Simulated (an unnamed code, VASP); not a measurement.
## One calculation of Yb, two programs

INCAR

```
ALGO     = Normal         # electronic algorithm
EDIFF    = 1E-6           # SCF threshold, eV
ENCUT    = 520            # plane-wave cutoff, eV
GGA      = PS             # functional
ISIF     = 2              # what is computed and relaxed
ISMEAR   = -1             # smearing method
ISPIN    = 2              # spin polarisation
LASPH    = True           # aspherical terms in the spheres
LCHARG   = True           # write CHGCAR
LELF     = True           # ELF
LMAXMIX  = 6              # l up to which the mixer works
LORBIT   = 11             # projections on sites
LREAL    = False          # projectors in reciprocal space
LVHAR    = True         
LWAVE    = False          # write WAVECAR
MAGMOM   = 1 1            # initial moments
NBANDS   = 35             # bands
NELM     = 150            # most SCF steps
PREC     = Accurate       # precision mode
SIGMA    = 0.05           # smearing width, eV
```

Contents of KPOINTS:

```
k-points
0
Gamma
  8 8 4
```

The input POSCAR:

```
Yb
1.0
    3.9309571709      0.0000000000      0.0000000000
   -1.9654785854      3.4043087711      0.0000000000
    0.0000000000      0.0000000000      6.4699346369
Yb
2
Direct
    0.6666666667      0.3333333333      0.7500000000
    0.3333333333      0.6666666667      0.2500000000
```

The input input.yaml:

```yaml
crystal:
  lattice:
    - [3.9309571709, 0.0, 0.0]
    - [-1.9654785854, 3.4043087711, 0.0]
    - [0.0, 0.0, 6.4699346369]
  atoms:
    - { symbol: Yb, position: [0.6666666667, 0.3333333333, 0.75], spin: 1.0 }
    - { symbol: Yb, position: [0.3333333333, 0.6666666667, 0.25], spin: 1.0 }
hamiltonian:
  xc: pbesol
  pseudopotentials: { kind: paw }
magnetization:
  spin_polarized: true
kpoints:
  mp_grid: { grid: [8, 8, 4] }
scf:
  occupations: { method: fermi_dirac, width: 0.05 }
output:
  forces: true
  stress: true
  eigenvalues: true
  write_density: true
  write_potential: true
  elf: true
  volumetric_format: npy
```

Alike in both runs: task single point; functional PBEsol; k mesh 8 × 8 × 4; occupations fermi-dirac, width 0.05 eV; collinear spin.

```csv
,VASP,unnamed code
version,VASP 6.6.1,unnamed code
potentials or method,"VASP PAW PBE potentials, release 64 (Yb)",unnamed-code PAW
plane-wave cutoff (eV),520,420
valence electrons in the cell,48,48
```

```csv
,VASP,unnamed code,unnamed code less VASP
gap on the k mesh at the Fermi level (eV),none,none,-
pressure (GPa),-6.0,-3.5,+2.44
"traceless stress, the component that is largest in VASP (GPa)",0.15,0.10,-0.050
net moment per atom (μB),0.00,0.00,-0.001
```

VASP's potentials were made for PBE, not for PBEsol. A gap of «none» marks a metal or a gap that the smearing closes. With one functional, cell and mesh, what is left measures potentials, basis and numerics.

Spin-orbit coupling is off throughout.

How long it took:

|  | VASP | unnamed code |
| --- | --- | --- |
| wall time | not given | 18 s |
| run on | 1 core | 2 threads |
| processor | AMD EPYC 9R45 (Zen 5) | Arm Neoverse N1 |
| launch command | `mpirun -np 1 vasp_std > vasp.out` | `dft run input.yaml --threads 2 --pin off --max-ram 5632MiB --backend cpu --events-out ev --progress --plain --runs-dir out` |

Each run was timed once on a host shared with other jobs, which can slow it. A run may also have computed things that aren't shown. The unnamed code was a development build.
